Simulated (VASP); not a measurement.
# Zn4Ge4P7I (a cell with a defect) in VASP: notebook

The runs below take Zn4Ge4P7I (a cell with a defect) through single point, with PBEsol, revPBE.

All numbers are computed with VASP 6.6.1; they aren't measurements. Logs are shortened: lines on timing, memory, paths and dates and some standing lists are left out, and cuts for length are marked.

## Step 1: The cell of the first run

The cell holds a defect, 16 atoms: a = 5.424 Å, b = 5.424 Å, c = 10.709 Å, α = 90.00°, β = 90.00°, γ = 90.00°.

## Step 2: Single point, PBEsol, collinear spin

Contents of INCAR:

```
SYSTEM = Zn4Ge4P7I
ALGO = Normal
EDIFF = 1E-6
ENCUT = 520
GGA = PS
ISIF = 2
ISMEAR = -1
ISPIN = 2
ISYM = 0
LASPH = .True.
LCHARG = .True.
LELF = .True.
LORBIT = 11
LREAL = Auto
LVHAR = .True.
LWAVE = .False.
MAGMOM = 0 0 0.2 0.2 0.2 0 0 0.2 0 0 0 0 0 0 0 0.2
NBANDS = 91
NELECT = 145.0
NELM = 150
PREC = Accurate
SIGMA = 0.05
```

Contents of KPOINTS:

```
Automatic mesh
0
Gamma
  1 1 1
  0.25 0.25 0.25
```

Contents of POSCAR:

```
Zn4Ge4P7I
1.0
    5.4241330000     -0.0000440000     -0.0000150000
   -0.0000440000      5.4241330000     -0.0000150000
   -0.0000300000     -0.0000300000     10.7085280000
Zn Ge P I
4 4 7 1
Direct
    0.0080040000      0.9948180000      0.0056450000
    0.9769290000      0.5015010000      0.2379100000
    0.4930680000      0.9926670000      0.7431800000
    0.5044900000      0.5210980000      0.5116430000
    0.0131320000      0.9912470000      0.4960310000
    0.5034980000      0.9815880000      0.2584350000
    0.4867800000      0.5111620000      0.0066010000
    0.9805280000      0.4603100000      0.7506000000
    0.2398560000      0.2534820000      0.1083450000
    0.7539140000      0.7335390000      0.1242600000
    0.7565940000      0.2569450000      0.3858330000
    0.2676370000      0.7399260000      0.3848710000
    0.2473100000      0.7302080000      0.8570520000
    0.7288280000      0.7541410000      0.6533490000
    0.7637860000      0.2723820000      0.8775790000
    0.2508150000      0.2479770000      0.6350600000
```

Potentials or basis: VASP PAW PBE potentials, release 64 (Zn, Ge_d, P, I).

Started as:

```
> cat potpaw_PBE.64/Zn/POTCAR potpaw_PBE.64/Ge_d/POTCAR potpaw_PBE.64/P/POTCAR potpaw_PBE.64/I/POTCAR > POTCAR
> mpirun -np 1 vasp_std > vasp.out
```

OUTCAR:

```text
SYSTEM = Zn4Ge4P7I
   EDIFF = 1E-6
   ENCUT = 520
   GGA = PS
   ISIF = 2
   ISMEAR = -1
   ISPIN = 2
   ISYM = 0
   LASPH = .True.
   LORBIT = 11
   LREAL = Auto
   NELECT = 145.0
   NELM = 150
   PREC = Accurate

 ion  position               nearest neighbor table
   1  0.008  0.995  0.006-   9 2.18  10 2.35  15 2.43  13 2.51
   2  0.977  0.502  0.238-  10 2.13  11 2.39   9 2.40  12 2.58
   3  0.493  0.993  0.743-  14 2.06  16 2.23  13 2.30  15 2.56
   4  0.504  0.521  0.512-  12 2.21  14 2.32  11 2.40  16 2.42
   5  0.013  0.991  0.496-  12 2.28  11 2.33  16 2.41  14 2.62
   6  0.503  0.982  0.258-  12 2.28  10 2.39  11 2.44   9 2.61
[... 8 lines left out ...]
  15  0.764  0.272  0.878-   8 2.07   7 2.42   1 2.43   3 2.56
  16  0.251  0.248  0.635-   3 2.23   8 2.24   5 2.41   4 2.42

IMPORTANT INFORMATION: All symmetrisations will be switched off!
NOSYMM: (Re-)initialisation of all symmetry stuff for point group C_1.

----------------------------------------------------------------------------------------

                                     Primitive cell

  volume of cell :     315.0579

  direct lattice vectors                    reciprocal lattice vectors
     5.424133000 -0.000044000 -0.000015000     0.184361261  0.000001496  0.000000516
    -0.000044000  5.424133000 -0.000015000     0.000001496  0.184361261  0.000000516
    -0.000030000 -0.000030000 10.708528000     0.000000258  0.000000258  0.093383516

  length of vectors
     5.424133000  5.424133000 10.708528000     0.184361261  0.184361261  0.093383516

  position of ions in fractional coordinates (direct lattice)
     0.008004000  0.994818000  0.005645000
     0.976929000  0.501501000  0.237910000
     0.493068000  0.992667000  0.743180000
     0.504490000  0.521098000  0.511643000
     0.013132000  0.991247000  0.496031000
     0.503498000  0.981588000  0.258435000
[... 8 lines left out ...]
     0.763786000  0.272382000  0.877579000
     0.250815000  0.247977000  0.635060000

  ion indices of the primitive-cell ions
   primitive index   ion index
                 1           1
                 2           2
                 3           3
                 4           4
                 5           5
                 6           6
[... 8 lines left out ...]
                15          15
                16          16

----------------------------------------------------------------------------------------

 KPOINTS: Automatic mesh

Automatic generation of k-mesh.
 Grid dimensions read from file:
 generate k-points for:    1    1    1

 Generating k-lattice:

  Cartesian coordinates                     Fractional coordinates (reciprocal lattice)
     0.184361261  0.000001496  0.000000516     1.000000000 -0.000000000  0.000000000
     0.000001496  0.184361261  0.000000516    -0.000000000  1.000000000  0.000000000
     0.000000258  0.000000258  0.093383516     0.000000000  0.000000000  1.000000000

  Length of vectors
     0.184361261  0.184361261  0.093383516

  Shift w.r.t. Gamma in fractional coordinates (k-lattice)
     0.250000000  0.250000000  0.250000000

 Subroutine IBZKPT returns following result:
 ===========================================

 Found      2 irreducible k-points:

 Following reciprocal coordinates:
            Coordinates               Weight
  0.250000  0.250000  0.250000      2.000000
 -0.250000 -0.250000  0.250000      2.000000
   k-points           NKPTS =      2   k-points in BZ     NKDIM =      2   number of bands    NBANDS=     91
   number of dos      NEDOS =    301   number of ions     NIONS =     16
   total plane-waves  NPLWV = 128000
   dimension x,y,z NGX =    40 NGY =   40 NGZ =   80
   dimension x,y,z NGXF=    80 NGYF=   80 NGZF=  160
   ions per type =               4   4   7   1
   NGX,Y,Z   is equivalent  to a cutoff of  12.26, 12.26, 12.42 a.u.
   NGXF,Y,Z  is equivalent  to a cutoff of  24.52, 24.52, 24.84 a.u.
 SYSTEM =  Zn4Ge4P7I
   PREC   = accura    normal or accurate (medium, high low for compatibility)
   ISTART =      0    job   : 0-new  1-cont  2-samecut
   ICHARG =      2    charge: 1-file 2-atom 10-const
   ISPIN  =      2    spin polarized calculation?
   LNONCOLLINEAR =      F non collinear calculations
   LSORBIT =      F    spin-orbit coupling
   LASPH  =      T    aspherical Exc in radial PAW
   ENCUT  =  520.0 eV  38.22 Ry    6.18 a.u.  10.09 10.09 19.91*2*pi/ulx,y,z
   NELM   =    150;   NELMIN=  2; NELMDL= -5     # of ELM steps
   EDIFF  = 0.1E-05   stopping-criterion for ELM
   LREAL  =      T    real-space projection
   EDIFFG = 0.1E-04   stopping-criterion for IOM
   NSW    =      0    number of steps for IOM
   IBRION =     -1    ionic relax: 0-MD 1-quasi-New 2-CG
   NFREE  =      0    steps in history (QN), initial steepest desc. (CG)
   ISIF   =      2    stress and relaxation
   ISYM   =      0    0-nonsym 1-usesym 2-fastsym
   POTIM  = 0.5000    time-step for ionic-motion
   TEBEG  =    0.0;   TEEND  =   0.0 temperature during run
   PSTRESS=    0.0 pullay stress
   NELECT =     145.0000    total number of electrons
   NUPDOWN=      -1.0000    fix difference up-down
   EMIN   =  10.00;   EMAX   =-10.00  energy-range for DOS
   EFERMI =   0.00;   METHOD = LEGACY
   ISMEAR =    -1;   SIGMA  =   0.05  broadening in eV -4-tet -1-fermi 0-gaus
   EFERMI_NEDOS =   21; number of points for ismear=-14 and -15
   IALGO  =     38    algorithm
   IMIX   =      4    mixing-type and parameters
     AMIX     =   0.40;   BMIX     =  1.00
     AMIX_MAG =   1.60;   BMIX_MAG =  1.00
  volume/ion in A,a.u.               =      19.69       132.88
  Fermi-wavevector in a.u.,A,eV,Ry     =   1.263962  2.388542 21.736667  1.597600
  Thomas-Fermi vector in A             =   2.397292
   LORBIT       =     11    0 simple, 1 ext, 2 COOP (PROOUT), +10 PAW based schemes
   GGA     = PS    functional components
   LHFCALC =     F    Hartree Fock is set to
   AEXX    =    0.0000 exact exchange contribution
   IVDW    =     0    specifies the selected vdW correction
   LEPSILON=     F    determine dielectric tensor
   LRPA    =     F    only Hartree local field effects (RPA)
 spin polarized calculation
  energy-cutoff  :      520.00
  volume of cell :      315.06
 maximum number of plane-waves:      8493
   NGX = 21   NGY = 21   NGZ = 39

 number of electron     145.0000013 magnetization       0.9369138

 Free energy of the ion-electron system (eV)
  ---------------------------------------------------
  ext. energy  EPLUGINS =         0.00000000
  ---------------------------------------------------
  free energy    TOTEN  =       -68.90263951 eV

  energy without entropy =      -68.88861397  energy(sigma->0) =      -68.89562674

 E-fermi :   5.6522     XC(G=0): -10.1713

 val. band max:        5.4901862891   @ k =  -0.2500  -0.2500   0.2500
 cond. band min:       5.8011103103   @ k =   0.2500   0.2500   0.2500
 fundamental gap:      0.3109240212
 Fermi energy:         5.6521996776

 spin component 1

 k-point     1 :       0.2500    0.2500    0.2500
  band No.  band energies     occupation
      1     -20.3160      1.00000
      2     -20.2400      1.00000
      3     -20.2215      1.00000
      4     -20.1243      1.00000
      5     -20.1196      1.00000
      6     -20.1173      1.00000
[... 76 lines left out ...]
     83       8.6811      0.00000
     84       8.8432      0.00000

 k-point     2 :      -0.2500   -0.2500    0.2500
  band No.  band energies     occupation
      1     -20.3160      1.00000
      2     -20.2400      1.00000
      3     -20.2215      1.00000
      4     -20.1243      1.00000
      5     -20.1196      1.00000
      6     -20.1173      1.00000
[... 76 lines left out ...]
     83       8.6475      0.00000
     84       8.9140      0.00000
 Fermi energy:         5.6521996776

 spin component 2

 k-point     1 :       0.2500    0.2500    0.2500
  band No.  band energies     occupation
      1     -20.3044      1.00000
      2     -20.2290      1.00000
      3     -20.2133      1.00000
      4     -20.1119      1.00000
      5     -20.1101      1.00000
      6     -20.0910      1.00000
[... 76 lines left out ...]
     83       8.7422      0.00000
     84       8.8986      0.00000

 k-point     2 :      -0.2500   -0.2500    0.2500
  band No.  band energies     occupation
      1     -20.3045      1.00000
      2     -20.2290      1.00000
      3     -20.2133      1.00000
      4     -20.1119      1.00000
      5     -20.1101      1.00000
      6     -20.0910      1.00000
[... 76 lines left out ...]
     83       8.7178      0.00000
     84       8.9688      0.00000
 [bands above 84 left out]

------------------------ aborting loop because EDIFF is reached ----------------------------------------

  FORCE on cell =-STRESS in cart. coord.  units (eV):
  Direction    XX          YY          ZZ          XY          YZ          ZX
  --------------------------------------------------------------------------------------
  -------------------------------------------------------------------------------------
  Total       12.7699568     12.2098774      3.2325831    -19.7578164     -0.6535658     -3.9141635
  in kB       64.9395948     62.0913996     16.4387898   -100.4752492     -3.3236055    -19.9048592
  external PRESSURE =      47.8232614 kB  Pullay stress =       0.0000000 kB

 VOLUME and BASIS-vectors are now :
 -----------------------------------------------------------------------------
  energy-cutoff  :      520.00
  volume of cell :      315.06
      direct lattice vectors                 reciprocal lattice vectors
     5.424133000 -0.000044000 -0.000015000     0.184361261  0.000001496  0.000000516
    -0.000044000  5.424133000 -0.000015000     0.000001496  0.184361261  0.000000516
    -0.000030000 -0.000030000 10.708528000     0.000000258  0.000000258  0.093383516

 POSITION                                       TOTAL-FORCE (eV/Angst)
 -----------------------------------------------------------------------------------
      0.04337      5.39602      0.06043        -0.770836     -0.901617     -1.171230
      5.29896      2.72016      2.54764         1.441099     -1.214143      1.647832
      2.67440      5.38431      7.95834         1.764687     -0.654375      4.144235
      2.73638      2.82647      5.47893         2.210594      0.770332     -0.689441
      0.07117      5.37664      5.31175        -3.180471     -2.447595     -1.032694
      2.73099      5.32423      2.76744         0.367025      1.283176     -0.591200
[... 8 lines left out ...]
      4.14284      1.47738      9.39756        -2.654869     -2.689236      2.165975
      1.36042      1.34503      6.80055         2.680314     -0.326830     -2.810161
 -----------------------------------------------------------------------------------
    total drift:                                0.000281     -0.000455      0.007228

  FREE ENERGIE OF THE ION-ELECTRON SYSTEM (eV)
  ---------------------------------------------------
  free  energy   TOTEN  =       -68.9026395076 eV

  energy  without entropy=      -68.8886139707  energy(sigma->0) =      -68.89562674

 total charge

# of ion       s       p       d       tot
------------------------------------------
    1        0.596   0.549   9.743  10.888
    2        0.591   0.573   9.748  10.911
    3        0.665   0.736   9.788  11.190
    4        0.607   0.621   9.761  10.989
    5        1.141   1.190  10.079  12.410
    6        1.115   1.119  10.055  12.289
[... 8 lines left out ...]
   15        1.022   1.510   0.000   2.532
   16        1.526   2.841   0.190   4.557
--------------------------------------------------
tot         15.732  20.534  79.620 115.887

 magnetization (x)

# of ion       s       p       d       tot
------------------------------------------
    1       -0.001  -0.000   0.001   0.000
    2        0.000   0.002   0.001   0.004
    3        0.024   0.024   0.019   0.067
    4       -0.000   0.002   0.005   0.007
    5        0.020   0.005   0.002   0.028
    6        0.005   0.001   0.001   0.007
[... 8 lines left out ...]
   15        0.002   0.008   0.000   0.010
   16        0.015   0.038   0.045   0.098
--------------------------------------------------
tot          0.169   0.211   0.093   0.472
```

Wall time 8.1 min (1 thread of Oxide Virtual Turin-like, shared host); peak memory 0.45 GiB.

What came out:

- Free energy: -68.9026 eV
- Largest force: 7.037 eV/Å
- Net moment: 0.94 μB per cell
- Site moments: Zn +0.00, +0.07, +0.01 (each value once); Ge +0.03, +0.01, +0.14 (each value once); P +0.01, +0.00, -0.00, +0.07 (each value once); I +0.10 μB
- Valence electrons inside the program's atomic spheres: Zn 10.89, 10.91, 11.19, 10.99; Ge 12.41, 12.29, 12.42, 12.73; P 2.50, 2.52, 2.46, 2.51, 2.48, 2.53 (each value once); I 4.56

Forces on the atoms (eV/Å):
```
Zn  -0.771 -0.902 -1.171
Zn   1.441 -1.214  1.648
Zn   1.765 -0.654  4.144
Zn   2.211  0.770 -0.689
Ge  -3.180 -2.448 -1.033
Ge   0.367  1.283 -0.591
Ge   0.708  0.167 -1.500
Ge  -3.008  6.116  1.751
P    0.702 -0.650  2.186
P   -1.154  2.096 -0.494
P   -0.120 -0.186 -0.661
P   -1.371 -0.126 -1.242
P   -0.337  0.120  1.039
P    2.722 -1.357 -2.743
P   -2.655 -2.689  2.166
I    2.680 -0.327 -2.810
```

Caveat: the k points lie up to 0.58 Å⁻¹ apart; the cell carries a net charge on a neutralising background, which shifts energy and pressure; the cell is charged against a uniform background, so pressure and absolute levels hang on convention; a moment this small can come from the mesh or the smearing; the PAW data sets were made with another functional, which shifts forces and pressure a little; spin-orbit coupling is left out, which moves the levels of the heavy elements.

## Step 3: Single point, PBEsol, collinear spin

Contents of INCAR:

```
SYSTEM = Zn4Ge4P7I
PREC = Accurate ; ENCUT = 520
EDIFF = 1E-7 ; ISMEAR = -1
SIGMA = 0.05 ; LREAL = Auto
LASPH = .TRUE. ; NELM = 150
ALGO = Normal ; ISIF = 2
LWAVE = .FALSE. ; LCHARG = .FALSE.
ISPIN = 2 ; MAGMOM = 0 0 0.22 0.22 0.22 0 0 0.22 0 0 0 0 0 0 0 0.22
LORBIT = 11 ; GGA = PS
ISYM = 0 ; NBANDS = 91
```

KPOINTS is that of step 2.

POSCAR is that of step 2.

Potentials or basis: VASP PAW PBE potentials, release 64 (Zn, Ge_d, P, I).

Started as:

```
> cat potpaw_PBE.64/Zn/POTCAR potpaw_PBE.64/Ge_d/POTCAR potpaw_PBE.64/P/POTCAR potpaw_PBE.64/I/POTCAR > POTCAR
> mpirun -np 1 vasp_std > vasp.out
```

It took 9.1 min on 1 thread of Oxide Virtual Turin-like, shared host; peak memory 0.45 GiB.

The run converged. Its results:

```
Free energy                                           : -63.0883 eV
Pressure                                              : 10.6 GPa
Largest force                                         : 6.835 eV/Å
Band gap on the k mesh                                : 0.29 eV
Net moment                                            : 0.00 μB per cell
Valence electrons inside the program's atomic spheres : Zn 10.91, 10.94, 11.21, 11.01; Ge 12.46, 12.33, 12.45, 12.77; P 2.52, 2.54, 2.48, 2.49, 2.55 (each value once); I 4.59
```

Forces on the atoms (eV/Å):
```
Zn  -0.776 -0.849 -1.205
Zn   1.427 -1.232  1.659
Zn   1.674 -0.698  3.634
Zn   2.115  0.814 -0.797
Ge  -3.130 -2.354 -1.025
Ge   0.402  1.309 -0.402
Ge   0.632  0.050 -1.470
Ge  -3.137  5.975  1.086
P    0.577 -0.452  2.118
P   -1.084  1.976 -0.476
P   -0.406 -0.038 -0.642
P   -1.091 -0.380 -1.040
P   -0.287  0.091  0.906
P    2.261 -1.221 -2.342
P   -2.728 -2.528  2.183
I    3.551 -0.462 -2.187
```

Stress tensor (GPa, compression positive):
```
 13.00 -11.70  -1.96
-11.70  12.04  -0.60
 -1.96  -0.60   6.72
```

Levels at points of the mesh, in eV from the valence-band top:
Spin up:
```
           k point  band 70  band 71  band 72  band 73  band 74  band 75  band 76  band 77
(0.25, 0.25, 0.25)    -2.00    -1.72    -1.21    -0.05     0.30     0.48     0.78     1.07
```
Spin down:
```tsv
k point	band 69	band 70	band 71	band 72	band 73	band 74	band 75	band 76	band 77	band 78
(0.25, 0.25, 0.25)	-2.11	-2.00	-1.72	-1.21	-0.05	0.30	0.48	0.78	1.07	1.45
```

Caveat: the k points lie up to 0.58 Å⁻¹ apart; the PAW data sets were made with another functional, which shifts forces and pressure a little; spin-orbit coupling is left out, which moves the levels of the heavy elements.

## Step 4: Single point, revPBE, collinear spin

Contents of INCAR:

```
  PREC = Accurate
  ENCUT = 520
  EDIFF = 1E-6
  ISMEAR = -1
  SIGMA = 0.05
  LREAL = Auto
  LASPH = True
  NELM = 150
  ALGO = Normal
  ISIF = 2
  LWAVE = False
  LCHARG = True
  ISPIN = 2
  MAGMOM = 0 0 0.2 0.2 0.2 0 0 0.2 0 0 0 0 0 0 0 0.2
  LORBIT = 11
  GGA = RE
  LELF = True
  LVHAR = True
  NBANDS = 91
  NELECT = 145.0
  ISYM = 0
```

KPOINTS is that of step 3.

POSCAR is that of step 3.

Started as:

```
> cat potpaw_PBE.64/Zn/POTCAR potpaw_PBE.64/Ge_d/POTCAR potpaw_PBE.64/P/POTCAR potpaw_PBE.64/I/POTCAR > POTCAR
> mpirun -np 1 vasp_std > vasp.out
```

Wall time 7.6 min (1 thread of Oxide Virtual Turin-like, shared host); peak memory 0.45 GiB.

The run converged. Its results:

```
Free energy                                           : -57.1870 eV
Largest force                                         : 7.243 eV/Å
Net moment                                            : 0.97 μB per cell
Site moments                                          : Zn -0.00, +0.00, +0.07, +0.01; Ge +0.03, +0.01, +0.15 (each value once); P +0.01, +0.00, -0.00, +0.07 (each value once); I +0.10 μB
Valence electrons inside the program's atomic spheres : Zn 10.87, 10.89, 11.17, 10.97; Ge 12.41, 12.29, 12.42, 12.74; P 2.52, 2.55, 2.49, 2.54, 2.50, 2.53, 2.56; I 4.59
```

Forces on the atoms (eV/Å):
```
Zn  -0.793 -0.964 -1.214
Zn   1.521 -1.266  1.730
Zn   1.856 -0.654  4.333
Zn   2.324  0.809 -0.706
Ge  -3.310 -2.544 -1.043
Ge   0.365  1.352 -0.635
Ge   0.715  0.176 -1.544
Ge  -3.127  6.277  1.814
P    0.843 -0.672  2.295
P   -1.288  2.197 -0.544
P   -0.115 -0.272 -0.682
P   -1.458 -0.075 -1.337
P   -0.353  0.065  1.083
P    2.918 -1.383 -2.846
P   -2.767 -2.714  2.219
I    2.668 -0.332 -2.922
```

Levels at points of the mesh, in eV from the Fermi level:
Spin up:
| k point | band 71 | band 72 | band 73 | band 74 | band 75 | band 76 |
| --- | --- | --- | --- | --- | --- | --- |
| (0.25, 0.25, 0.25) | -1.63 | -1.08 | -0.22 | 0.36 | 0.62 | 0.96 |
Spin down:
| k point | band 69 | band 70 | band 71 | band 72 | band 73 | band 74 | band 75 | band 76 |
| --- | --- | --- | --- | --- | --- | --- | --- | --- |
| (0.25, 0.25, 0.25) | -1.98 | -1.85 | -1.58 | -1.06 | 0.19 | 0.53 | 0.69 | 1.03 |

Caveat: the k points lie up to 0.58 Å⁻¹ apart; the cell carries a net charge on a neutralising background, which shifts energy and pressure; the cell is charged against a uniform background, so pressure and absolute levels hang on convention; a moment this small can come from the mesh or the smearing; the PAW data sets were made with another functional, which shifts forces and pressure a little; spin-orbit coupling is left out, which moves the levels of the heavy elements.
